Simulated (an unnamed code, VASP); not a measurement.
## Si in VASP and in the unnamed code

Contents of POSCAR:

```
Si
1.0
    4.3752220000     -2.5773440000      0.0000000000
    4.3752220000      2.5773440000      0.0000000000
    0.0000000000      0.0000000000      5.1830670000
Si
8
Direct
    0.7942850000      0.7942850000      0.0000000000
    0.2942850000      0.2942850000      0.5000000000
    0.2057150000      0.2057150000      0.0000000000
    0.7057150000      0.7057150000      0.5000000000
    0.1556200000      0.8443800000      0.6741300000
    0.8443800000      0.1556200000      0.3258700000
    0.3443800000      0.6556200000      0.1741300000
    0.6556200000      0.3443800000      0.8258700000
```

INCAR.step1

```
SYSTEM = Si
PREC = Accurate
ENCUT = 520
ISMEAR = -1
SIGMA = 0.05
LREAL = .False.
LASPH = .True.
NELM = 80
NBANDS = 26
GGA = PE
ALGO = Normal
EDIFF = 1E-4
LWAVE = .True.
LCHARG = .False.
```

The input INCAR.step2:

```
SYSTEM = Si
PREC = Accurate
ENCUT = 520
EDIFF = 1E-6
ISMEAR = -1
SIGMA = 0.05
LREAL = .False.
LASPH = .True.
NELM = 80
ALGO = Normal
ISIF = 2
LWAVE = .False.
LCHARG = .True.
METAGGA = R2SCAN
LMIXTAU = .True.
LELF = .True.
LVHAR = .True.
NBANDS = 26
ISTART = 1
```

File KPOINTS:

```
Automatic mesh
0
Gamma
  6 6 5
  0 0 0
```

input.yaml

```yaml
crystal:
  lattice:
    - [4.375222, -2.577344, 0.0]
    - [4.375222, 2.577344, 0.0]
    - [0.0, 0.0, 5.183067]
  atoms:
    - { symbol: Si, position: [0.794285, 0.794285, 0.0] }
    - { symbol: Si, position: [0.294285, 0.294285, 0.5] }
    - { symbol: Si, position: [0.205715, 0.205715, 0.0] }
    - { symbol: Si, position: [0.705715, 0.705715, 0.5] }
    - { symbol: Si, position: [0.15562, 0.84438, 0.67413] }
    - { symbol: Si, position: [0.84438, 0.15562, 0.32587] }
    - { symbol: Si, position: [0.34438, 0.65562, 0.17413] }
    - { symbol: Si, position: [0.65562, 0.34438, 0.82587] }
hamiltonian:
  xc: r2scan
  pseudopotentials: { kind: paw }
kpoints:
  mp_grid: { grid: [6, 6, 5] }
  band_path:
    path:
      - [[0.0, 0.0, 0.0], [0.3367530189, -0.3367530189, 0.0], [0.0, -0.5, 0.0], [0.0, -0.5, -0.5], [0.3367530189, -0.3367530189, -0.5], [0.0, 0.0, -0.5], [0.0, 0.0, 0.0], [-0.5, -0.5, 0.0], [-0.3367530189, -0.6632469811, 0.0], [-0.3367530189, -0.6632469811, -0.5], [-0.5, -0.5, -0.5], [-0.5, -0.5, 0.0]]
      - [[0.0, 0.0, -0.5], [-0.5, -0.5, -0.5]]
    npoints: 10
scf:
  occupations: { method: fermi_dirac, width: 0.05 }
  n_extra_bands: 20
output:
  forces: true
  stress: true
  eigenvalues: true
  fatbands: true
```

Alike in both runs: functional r2SCAN; k mesh 6 × 6 × 5; occupations fermi-dirac, width 0.05 eV; no spin polarisation.

```csv
,VASP,unnamed code
version,VASP 6.6.1,unnamed code
potentials or method,"VASP PAW PBE potentials, release 64 (Si)",unnamed-code PAW
plane-wave cutoff (eV),520,500
valence electrons in the cell,32,32
task,single point,band structure
```

The unnamed code gave:

- gap on the k mesh at the Fermi level (eV): none
- pressure (GPa): -2.1
- traceless stress, the component that is largest in VASP (GPa): -0.30
- rms of the force components (eV/Å): 0.060

Problem. Which values does VASP return?

Solution. gap on the k mesh at the Fermi level (eV): none; pressure (GPa): -2.1; traceless stress, the component that is largest in VASP (GPa): -0.27; rms of the force components (eV/Å): 0.064.

VASP's potentials were made for PBE, not for r2SCAN. Atom by atom the forces differ by 0.005 eV/Å (rms over components). A gap of «none» marks a metal or a gap that the smearing closes.

Time and hardware:

|  | VASP | unnamed code |
| --- | --- | --- |
| wall time | not given | 22 s |
| run on | 1 core | 4 threads |
| processor | Intel Xeon Platinum 8259CL (Skylake/Cascade Lake) | Intel Xeon at 2.5 GHz (Skylake/Cascade Lake) |
| launch command | `mpirun -np 1 vasp_std > vasp.out` | `dft run input.yaml --threads 4 --pin off --max-ram 11264MiB --backend cpu --events-out ev --progress --plain --runs-dir out` |

Each run was timed once on a shared host, so it is rough. A time includes anything else that the run computed. The unnamed code was a development build.
